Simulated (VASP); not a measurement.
Input of a VASP 6.6.1 run:

The input INCAR:

```
PREC = Accurate
ENCUT = 600
EDIFF = 1E-6
ISMEAR = 0
SIGMA = 0.1
LREAL = False
LASPH = True
NELM = 80
ALGO = Normal
ISIF = 3
LWAVE = False
LCHARG = False
GGA = PE
IBRION = 2
NSW = 100
EDIFFG = -0.01
```

The input KPOINTS:

```
Automatic mesh
0
Gamma
  6 6 6
```

POSCAR

```
TaPtBr6
1.0
    0.0000000000      5.2669146311      5.2669146311
    5.2669146311      0.0000000000      5.2669146311
    5.2669146311      5.2669146311      0.0000000000
Ta Pt Br
1 1 6
Direct
    0.5000000000      0.5000000000      0.5000000000
    0.0000000000      0.0000000000      0.0000000000
    0.2578332758      0.2578332758      0.7421667242
    0.7421667242      0.7421667242      0.2578332758
    0.7421667242      0.2578332758      0.2578332758
    0.2578332758      0.7421667242      0.7421667242
    0.2578332758      0.7421667242      0.2578332758
    0.7421667242      0.2578332758      0.7421667242
```

Potentials or basis: VASP PAW PBE potentials, release 64 (Ta_pv, Pt, Br).

Run with:

```sh
$ cat potpaw_PBE.64/Ta_pv/POTCAR potpaw_PBE.64/Pt/POTCAR potpaw_PBE.64/Br/POTCAR > POTCAR
$ mpirun -np 1 vasp_std > vasp.out
```

Task: What does it give for the relaxed cell?

Result: a = 7.421 Å, b = 7.421 Å, c = 7.421 Å, α = 60.00°, β = 60.00°, γ = 60.00°.

Task: Predict the band gap on the k mesh.

Result: Zero (an odd number of electrons rules out a gap without spin polarisation).

Final structure:
```yaml
crystal:
  lattice:
    - [0.00000, 5.24763, 5.24763]
    - [5.24763, 0.00000, 5.24763]
    - [5.24763, 5.24763, 0.00000]
  atoms:
    - { symbol: Ta, position: [0.50000, 0.50000, 0.50000] }
    - { symbol: Pt, position: [0.00000, 0.00000, 0.00000] }
    - { symbol: Br, position: [0.25734, 0.25734, 0.74266] }
    - { symbol: Br, position: [0.74266, 0.74266, 0.25734] }
    - { symbol: Br, position: [0.74266, 0.25734, 0.25734] }
    - { symbol: Br, position: [0.25734, 0.74266, 0.74266] }
    - { symbol: Br, position: [0.25734, 0.74266, 0.25734] }
    - { symbol: Br, position: [0.74266, 0.25734, 0.74266] }
```

Caveat: spin-orbit coupling is left out, which moves the levels of the heavy elements; an odd number of electrons without spin polarisation forces a metal; a magnetic or distorted state may lie lower.

Timing: the PBE cell relaxation behind this (8 atoms in its input) took 9.5 min (wall time) on one MPI rank of AMD EPYC 9R45 (Zen 5). The host was shared with other jobs, which can slow a run.
